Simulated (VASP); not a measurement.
# InAs (F-43m) in VASP: notebook

The runs below take InAs through relaxation of cell and atoms, single point, with PBEsol.

Program: VASP 6.6.1. These are calculated values, not measurements. Logs are shortened: lines on timing, memory, paths and dates and some standing lists are left out, and cuts for length are marked.

**1. The cell of the first run**

It takes space group F-43m (No. 216, cubic). Conventional cell: a = 5.779 Å, b = 5.779 Å, c = 5.779 Å, α = 90.00°, β = 90.00°, γ = 90.00°. Within 3.3 Å of In (site symmetry -43m) lie 4 As at 2.50 Å. Within 3.3 Å of As (site symmetry -43m) lie 4 In at 2.50 Å.

**2. Relaxation of cell and atoms, PBEsol, target pressure 18.75 GPa, at which the enthalpy is minimised**

Contents of INCAR:

```
ALGO = Normal
EDIFF = 1E-7
EDIFFG = -0.004
ENCUT = 500
GGA = PS
GGA_COMPAT = False
IBRION = 2
ISIF = 3
ISMEAR = 0
LASPH = True
LCHARG = False
LREAL = False
LWAVE = False
NELM = 120
NELMIN = 4
NSW = 70
PREC = Accurate
PSTRESS = 187.5
SIGMA = 0.02
```

Contents of KPOINTS:

```
k-points
0
Gamma
  10 10 10
```

Contents of POSCAR:

```
InAs
1.0
    0.0000000000      2.8893903981      2.8893903981
    2.8893903981      0.0000000000      2.8893903981
    2.8893903981      2.8893903981      0.0000000000
In As
1 1
Direct
    0.0000000000      0.0000000000      0.0000000000
    0.2500000000      0.2500000000      0.2500000000
```

Potentials or basis: VASP PAW PBE potentials, release 64 (In_d, As).

Started as:

```console
cat potpaw_PBE.64/In_d/POTCAR potpaw_PBE.64/As/POTCAR > POTCAR
mpirun -np 1 vasp_std > vasp.out
```

OUTCAR:

```text
EDIFF = 1E-7
   EDIFFG = -0.004
   ENCUT = 500
   GGA = PS
   IBRION = 2
   ISIF = 3
   ISMEAR = 0
   LASPH = True
   LREAL = False
   NELM = 120
   NELMIN = 4
   NSW = 70
   PREC = Accurate
   PSTRESS = 187.5

 ion  position               nearest neighbor table
   1  0.000  0.000  0.000-   2 2.50   2 2.50   2 2.50   2 2.50
   2  0.250  0.250  0.250-   1 2.50   1 2.50   1 2.50   1 2.50

  LATTYP: Found a face centered cubic cell.
 ALAT       =     5.7787807962

  Lattice vectors:

 A1 = (   0.0000000000,   2.8893903981,   2.8893903981)
 A2 = (   2.8893903981,   0.0000000000,   2.8893903981)
 A3 = (   2.8893903981,   2.8893903981,   0.0000000000)

Analysis of symmetry for initial positions (statically):
=====================================================================
 Subroutine PRICEL returns:
 Original cell was already a primitive cell.

 Routine SETGRP: Setting up the symmetry group for a
 face centered cubic supercell.

 Subroutine GETGRP returns: Found 24 space group operations
 (whereof 24 operations were pure point group operations)
 out of a pool of 48 trial point group operations.

The static configuration has the point symmetry T_d .

Analysis of symmetry for dynamics (positions and initial velocities):
=====================================================================
 Subroutine PRICEL returns:
 Original cell was already a primitive cell.

 Routine SETGRP: Setting up the symmetry group for a
 face centered cubic supercell.

 Subroutine GETGRP returns: Found 24 space group operations
 (whereof 24 operations were pure point group operations)
 out of a pool of 48 trial point group operations.

The dynamic configuration has the point symmetry T_d .

 Subroutine INISYM returns: Found 24 space group operations
 (whereof 24 operations are pure point group operations),
 and found     1 'primitive' translations

----------------------------------------------------------------------------------------

                                     Primitive cell

  volume of cell :      48.2446

  direct lattice vectors                    reciprocal lattice vectors
     0.000000000  2.889390398  2.889390398    -0.173046882  0.173046882  0.173046882
     2.889390398  0.000000000  2.889390398     0.173046882 -0.173046882  0.173046882
     2.889390398  2.889390398  0.000000000     0.173046882  0.173046882 -0.173046882

  length of vectors
     4.086215088  4.086215088  4.086215088     0.299725992  0.299725992  0.299725992

  position of ions in fractional coordinates (direct lattice)
     0.000000000  0.000000000  0.000000000
     0.250000000  0.250000000  0.250000000

  ion indices of the primitive-cell ions
   primitive index   ion index
                 1           1
                 2           2

[... 66 lines left out ...]
   LNONCOLLINEAR =      F non collinear calculations
   LSORBIT =      F    spin-orbit coupling
   LASPH  =      T    aspherical Exc in radial PAW
   ENCUT  =  500.0 eV  36.75 Ry    6.06 a.u.   7.45  7.45  7.45*2*pi/ulx,y,z
   NELM   =    120;   NELMIN=  4; NELMDL= -5     # of ELM steps
   EDIFF  = 0.1E-06   stopping-criterion for ELM
   LREAL  =      F    real-space projection
   EDIFFG = -.4E-02   stopping-criterion for IOM
   NSW    =     70    number of steps for IOM
   IBRION =      2    ionic relax: 0-MD 1-quasi-New 2-CG
   NFREE  =      1    steps in history (QN), initial steepest desc. (CG)
   ISIF   =      3    stress and relaxation
   ISYM   =      2    0-nonsym 1-usesym 2-fastsym
   POTIM  = 0.5000    time-step for ionic-motion
   TEBEG  =    0.0;   TEEND  =   0.0 temperature during run
   PSTRESS=  187.5 pullay stress
   NELECT =      18.0000    total number of electrons
   NUPDOWN=      -1.0000    fix difference up-down
   EMIN   =  10.00;   EMAX   =-10.00  energy-range for DOS
   EFERMI =   0.00;   METHOD = LEGACY
   ISMEAR =     0;   SIGMA  =   0.02  broadening in eV -4-tet -1-fermi 0-gaus
   EFERMI_NEDOS =   21; number of points for ismear=-14 and -15
   IALGO  =     38    algorithm
   IMIX   =      4    mixing-type and parameters
     AMIX     =   0.40;   BMIX     =  1.00
     AMIX_MAG =   1.60;   BMIX_MAG =  1.00
  volume/ion in A,a.u.               =      24.12       162.79
  Fermi-wavevector in a.u.,A,eV,Ry     =   1.178554  2.227144 18.898346  1.388989
  Thomas-Fermi vector in A             =   2.314881
   LORBIT       =      0    0 simple, 1 ext, 2 COOP (PROOUT), +10 PAW based schemes
   GGA     = PS    functional components
   LHFCALC =     F    Hartree Fock is set to
   AEXX    =    0.0000 exact exchange contribution
   IVDW    =     0    specifies the selected vdW correction
   LEPSILON=     F    determine dielectric tensor
   LRPA    =     F    only Hartree local field effects (RPA)
 conjugate gradient relaxation of ions
 non-spin polarized calculation
 Gauss-broadening in eV      SIGMA  =   0.02
  energy-cutoff  :      500.00
  volume of cell :       48.24
 maximum number of plane-waves:      1243
 NGX is ok and might be reduce to    30

--------------------------------------- Ionic step        1  -------------------------------------------

 number of electron      18.0000007 magnetization

 Free energy of the ion-electron system (eV)
  ---------------------------------------------------
  ext. energy  EPLUGINS =         0.00000000
  ---------------------------------------------------
  free energy    TOTEN  =        -8.20697236 eV

  energy without entropy =       -8.20697236  energy(sigma->0) =       -8.20697236

 E-fermi :   5.9653     XC(G=0):  -9.8914

 val. band max:        5.8727817281   @ k =   0.0000   0.0000   0.0000
 cond. band min:       6.2797036895   @ k =   0.0000   0.0000   0.0000
 fundamental gap:      0.4069219613
 Fermi energy:         5.9652894005

 k-point     1 :       0.0000    0.0000    0.0000
  band No.  band energies     occupation
      1      -8.8290      2.00000
      2      -8.8290      2.00000
      3      -8.8290      2.00000
      4      -8.6320      2.00000
      5      -8.6320      2.00000
      6      -7.0046      2.00000
      7       5.8728      2.00000
      8       5.8728      2.00000
      9       5.8728      2.00000
     10       6.2797      0.00000
     11       9.7559      0.00000
     12       9.7559      0.00000
     13       9.7559      0.00000
[... 481 lines left out ...]
--------------------------------------- Ionic step        4  -------------------------------------------

 number of electron      17.9999990 magnetization

 Free energy of the ion-electron system (eV)
  ---------------------------------------------------
  ext. energy  EPLUGINS =         0.00000000
  ---------------------------------------------------
  free energy    TOTEN  =        -7.98007911 eV

  energy without entropy =       -7.98007911  energy(sigma->0) =       -7.98007911

 E-fermi :   6.6039     XC(G=0): -10.1193

 val. band max:        6.4829234592   @ k =   0.0000   0.0000   0.0000
 cond. band min:       7.1350648022   @ k =   0.0000   0.0000   0.0000
 fundamental gap:      0.6521413430
 Fermi energy:         6.6039361924

 k-point     1 :       0.0000    0.0000    0.0000
  band No.  band energies     occupation
      1      -8.3986      2.00000
      2      -8.3986      2.00000
      3      -8.3986      2.00000
      4      -8.1700      2.00000
      5      -8.1700      2.00000
      6      -6.8061      2.00000
      7       6.4829      2.00000
      8       6.4829      2.00000
      9       6.4829      2.00000
     10       7.1351      0.00000
     11      10.3609      0.00000
     12      10.3609      0.00000
     13      10.3609      0.00000
[... 401 lines left out ...]
  energy  without entropy=       -7.9800791141  energy(sigma->0) =       -7.98007911

  enthalpy is  TOTEN    =        -2.6069248137 eV   P V=        5.3731543004

 reached required accuracy - stopping structural energy minimisation
```

OSZICAR:

```text
N       E                     dE             d eps       ncg     rms          rms(c)
DAV:   1     0.113649098328E+03    0.11365E+03   -0.84426E+03  1227   0.151E+03
DAV:   2    -0.581896364167E+00   -0.11423E+03   -0.11121E+03  1287   0.326E+02
DAV:   3    -0.836886875515E+01   -0.77870E+01   -0.77016E+01  1617   0.900E+01
[... 42 lines left out ...]
DAV:   4    -0.798007838788E+01   -0.20806E-06   -0.45448E-06  1307   0.230E-02    0.153E-02
DAV:   5    -0.798007871684E+01   -0.32897E-06   -0.62404E-07  1484   0.781E-03    0.622E-03
DAV:   6    -0.798007900528E+01   -0.28843E-06   -0.67009E-08   826   0.412E-03    0.189E-03
DAV:   7    -0.798007913251E+01   -0.12723E-06   -0.75382E-08   641   0.498E-03    0.610E-04
DAV:   8    -0.798007911410E+01    0.18405E-07   -0.15645E-08   656   0.266E-03
   4 F= -.26069248E+01 E0= -.26069248E+01  d E =-.459328E-01
```

Wall time 1.8 min (1 thread of Intel Xeon 8481C, shared host); peak memory 0.19 GiB.

What came out:

```
Free energy                                                : -7.9801 eV
Relaxed volume                                             : 22.96 Å³/atom
Relaxed cell                                               : a = 4.019 Å, b = 4.019 Å, c = 4.019 Å, α = 60.00°, β = 60.00°, γ = 60.00°
Space group after relaxing (to 0.1 Å)                      : F-43m (No. 216)
Energy change on relaxing (the run minimises the enthalpy) : +113.4 meV/atom
Ionic steps                                                : 4
Pressure after relaxing                                    : 18.7 GPa
Band gap on the k mesh                                     : 0.65 eV
```

Step by step:
```
step  energy change (eV)  largest force (eV/Å)  pressure (GPa)  volume (Å³)
   1              0.0000                0.0000           12.70        48.24
   2              0.8128                0.0000           32.21        42.16
   3              0.2209                0.0000           18.59        45.96
   4              0.2269                0.0000           18.74        45.91
```

Final structure:
```
CELL_PARAMETERS angstrom
0.00000 2.84208 2.84208
2.84208 0.00000 2.84208
2.84208 2.84208 0.00000
ATOMIC_POSITIONS crystal
In 0.00000 0.00000 0.00000
As 0.25000 0.25000 0.25000
```

Caveat: the cell is relaxed towards a set pressure, so the run minimises the enthalpy, not the energy; semilocal functionals underestimate gaps, and a narrow one can read as zero; the PAW data sets were made with another functional, which shifts forces and pressure a little; spin-orbit coupling is left out, which moves the levels of the heavy elements. A k mesh can miss the band edges.

(Part 1 of 2 ends here.)

The gap in the log of VASP goes by the Fermi energy; the results here count the filled bands.